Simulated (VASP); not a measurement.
Set up this calculation in VASP 6.6.1, as the native input.

| Item | Value |
| --- | --- |
| Task | single point |
| Functional | PBE |
| Potentials or basis | VASP PAW PBE potentials, release 64 (N, Ga_d) |
| Cutoff | 520 eV |
| k mesh | 9 × 9 × 1 |
| Occupations | gaussian, width 0.05 eV |
| Spin | no spin polarisation |
| Dipole correction | yes |
| Further INCAR settings | ALGO = Normal; EDIFF = 1e-06; NBANDS = 46; NELMDL = -8 |

The structure of GaN lies in POSCAR:

```
GaN
1.0
    3.2186527295      0.0000000000      0.0000000000
   -1.6093263648      2.7874350297      0.0000000000
    0.0000000000      0.0000000000     24.0281843518
N Ga
4 4
Direct
    0.3333333333      0.6666666667      0.1664711716
    0.6666666667      0.3333333333      0.2755823724
    0.3333333333      0.6666666667      0.3877397629
    0.6666666667      0.3333333333      0.4977426840
    0.6666666667      0.3333333333      0.1933710436
    0.3333333333      0.6666666667      0.3024822443
    0.6666666667      0.3333333333      0.4109598618
    0.3333333333      0.6666666667      0.5213953817
```

The input as run:

INCAR

```
SYSTEM = GaN
  ALGO = Normal
  DIPOL = 0.5 0.5 0.344
  EDIFF = 1E-6
  ENCUT = 520
  GGA = PE
  GGA_COMPAT = .False.
  IDIPOL = 3
  ISIF = 2
  ISMEAR = 0
  LASPH = .True.
  LCHARG = .False.
  LDIPOL = .True.
  LREAL = .False.
  LWAVE = .False.
  NBANDS = 46
  NELM = 120
  NELMDL = -8
  PREC = Accurate
  SIGMA = 0.05
```

KPOINTS

```
k-points
0
Gamma
  9 9 1
  0 0 0
```

Potentials or basis: VASP PAW PBE potentials, release 64 (N, Ga_d).

Run with:

```bash
$ cat potpaw_PBE.64/N/POTCAR potpaw_PBE.64/Ga_d/POTCAR > POTCAR
$ mpirun -np 1 vasp_std > vasp.out
```

Results of the run:

```json
{
  "Largest force": "2.353 eV/Å",
  "Band gap on the k mesh": "zero (bands 36 and 37 overlap by 0.56 eV)"
}
```

Wall time 5.4 min on 1 thread of Intel Xeon 8481C (shared host), peak memory 0.35 GiB.
